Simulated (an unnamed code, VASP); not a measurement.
# FeGe3O8: VASP beside the unnamed code

Contents of INCAR:

```
SYSTEM = FeGe3O8
PREC = Accurate
ENCUT = 520
EDIFF = 1E-6
ISMEAR = -1
SIGMA = 0.02
LREAL = .FALSE.
LASPH = .TRUE.
NELM = 200
ALGO = Normal
ISIF = 2
LWAVE = .FALSE.
LCHARG = .TRUE.
ISPIN = 2
MAGMOM = 0.4 0 0 0 0 0 0 0 0 0 0 0
LORBIT = 11
LMAXMIX = 4
LDAU = .TRUE.
LDAUTYPE = 2
LDAUL = 2 -1 -1
LDAUU = 2.5 0 0
LDAUJ = 0 0 0
LDAUPRINT = 1
GGA = PE
LELF = .TRUE.
LVHAR = .TRUE.
NBANDS = 65
GGA_COMPAT = .FALSE.
```

Contents of KPOINTS:

```
regular mesh
0
G
  3 3 2
  0 0 0
```

The input POSCAR:

```
FeGe3O8
1.0
    4.3950000000      0.0000000000      0.0000000000
    0.0000000000      4.3950000000      0.0000000000
    0.0000000000      0.0000000000      5.7200000000
Fe Ge O
1 3 8
Direct
    0.0000000000      0.0000000000      0.0000000000
    0.0000000000      0.0000000000      0.5000000000
    0.5000000000      0.5000000000      0.2500000000
    0.5000000000      0.5000000000      0.7500000000
    0.3070000000      0.3070000000      0.0000000000
    0.3070000000      0.3070000000      0.5000000000
    0.1930000000      0.8070000000      0.2500000000
    0.1930000000      0.8070000000      0.7500000000
    0.6930000000      0.6930000000      0.0000000000
    0.6930000000      0.6930000000      0.5000000000
    0.8070000000      0.1930000000      0.2500000000
    0.8070000000      0.1930000000      0.7500000000
```

Input for the unnamed code:

```yaml
crystal:
  lattice:
    - [4.395, 0.0, 0.0]
    - [0.0, 4.395, 0.0]
    - [0.0, 0.0, 5.72]
  atoms:
    - { symbol: Fe, position: [0.0, 0.0, 0.0], spin: 0.4 }
    - { symbol: Ge, position: [0.0, 0.0, 0.5] }
    - { symbol: Ge, position: [0.5, 0.5, 0.25] }
    - { symbol: Ge, position: [0.5, 0.5, 0.75] }
    - { symbol: O, position: [0.307, 0.307, 0.0] }
    - { symbol: O, position: [0.307, 0.307, 0.5] }
    - { symbol: O, position: [0.193, 0.807, 0.25] }
    - { symbol: O, position: [0.193, 0.807, 0.75] }
    - { symbol: O, position: [0.693, 0.693, 0.0] }
    - { symbol: O, position: [0.693, 0.693, 0.5] }
    - { symbol: O, position: [0.807, 0.193, 0.25] }
    - { symbol: O, position: [0.807, 0.193, 0.75] }
magnetization:
  spin_polarized: true
hamiltonian:
  xc: pbe
  pseudopotentials: { kind: paw }
  hubbard: { sites: [{ species: Fe, l: d, u_eff: 2.5 }] }
basis:
  ecutwfc: 420
kpoints:
  mp_grid: { grid: [3, 3, 2] }
scf:
  occupations: { method: fermi_dirac, width: 0.02 }
  lower_state_search: standard
output:
  forces: true
  stress: true
```

Alike in both runs: task single point; functional PBE; k mesh 3 × 3 × 2; occupations fermi-dirac, width 0.02 eV; collinear spin; Hubbard terms Fe d U = 2.5 eV.

```csv
,VASP,unnamed code
version,VASP 6.6.1,unnamed code
potentials or method,"VASP PAW PBE potentials, release 64 (Fe, Ge_d, O)","PAW, plane waves, scalar-relativistic"
plane-wave cutoff (eV),520,420
valence electrons in the cell,98,106
```

|  | VASP | unnamed code | unnamed code less VASP |
| --- | --- | --- | --- |
| pressure (GPa) | 11.2 | 10.9 | -0.27 |
| traceless stress, the component that is largest in VASP (GPa) | 4.07 | 3.94 | -0.128 |
| rms of the force components (eV/Å) | 0.213 | 0.222 | +0.0089 |
| net moment per atom (μB) | 0.17 | 0.17 | 0.000 |
| size of the moment on the site where the two differ most (μB) | 1.81 | 1.64 | -0.170 |

Site moments also hang on the region over which each program counts them. The programs project onto different local orbitals, so the same U acts differently, and such runs can settle in different states. Atom by atom the forces differ by 0.017 eV/Å (rms over components). VASP's potentials hold 98 valence electrons a cell and the unnamed code's 106, so a difference there can come from the potentials and not from the codes.

The k mesh is coarse, so the values compare programs but aren't converged.

Run times:

|  | VASP | unnamed code |
| --- | --- | --- |
| wall time | not given | 18 s |
| run on | 1 core | 4 threads |
| processor | virtual AMD Turin | Arm Neoverse V2 |
| launch command | `mpirun -np 1 vasp_std > vasp.out` | `dft run input.yaml --threads 4 --pin off --max-ram 9216MiB --backend cpu --events-out ev --progress --plain --runs-dir out` |

Each time is that of a single run on a shared host, so it is rough. A run may also have computed things that aren't shown. The unnamed code was a development build.
